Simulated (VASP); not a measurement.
Write the native input for VASP 6.6.1 that does the following.

```yaml
Task: single point
Functional: PBE
Potentials_or_basis: VASP PAW PBE potentials, release 64 (Fe)
Cutoff: 520 eV
k_mesh: 28 × 28 × 28
Occupations: fermi-dirac, width 0.0612256 eV
Spin: no spin polarisation
Dipole_correction: no
Further_INCAR_settings: ALGO = Normal; EDIFF = 1e-07; NBANDS = 10
```

The structure of Fe lies in POSCAR:

```
Fe
1.0
   -1.3610959496      1.3610959496      1.3610959496
    1.3610959496     -1.3610959496      1.3610959496
    1.3610959496      1.3610959496     -1.3610959496
Fe
1
Direct
    0.0000000000      0.0000000000      0.0000000000
```

The input as run:

INCAR

```
SYSTEM = Fe
PREC = Accurate ; ENCUT = 520
EDIFF = 1E-7 ; ISMEAR = -1
SIGMA = 0.06122561905347299 ; LREAL = .FALSE.
LASPH = .TRUE. ; NELM = 80
ALGO = Normal ; ISIF = 2
LWAVE = .FALSE. ; LCHARG = .FALSE.
GGA = PE ; NBANDS = 10
```

KPOINTS

```
regular mesh
0
G
  28 28 28
  0 0 0
```

Potentials or basis: VASP PAW PBE potentials, release 64 (Fe).

Launch:

```sh
$ cat potpaw_PBE.64/Fe/POTCAR > POTCAR
$ mpirun -np 1 vasp_std > vasp.out
```

It gave:

```json
{
 "Pressure": "11.2 GPa",
 "Band gap on the k mesh": "zero (band 4 reaches 8.28 eV, above the bottom of band 5 at 6.02 eV)"
}
```

Caveat: the run has no spin polarisation.

Wall time 2.1 min on 1 thread of AMD EPYC 7R13 (shared host), peak memory 0.15 GiB.
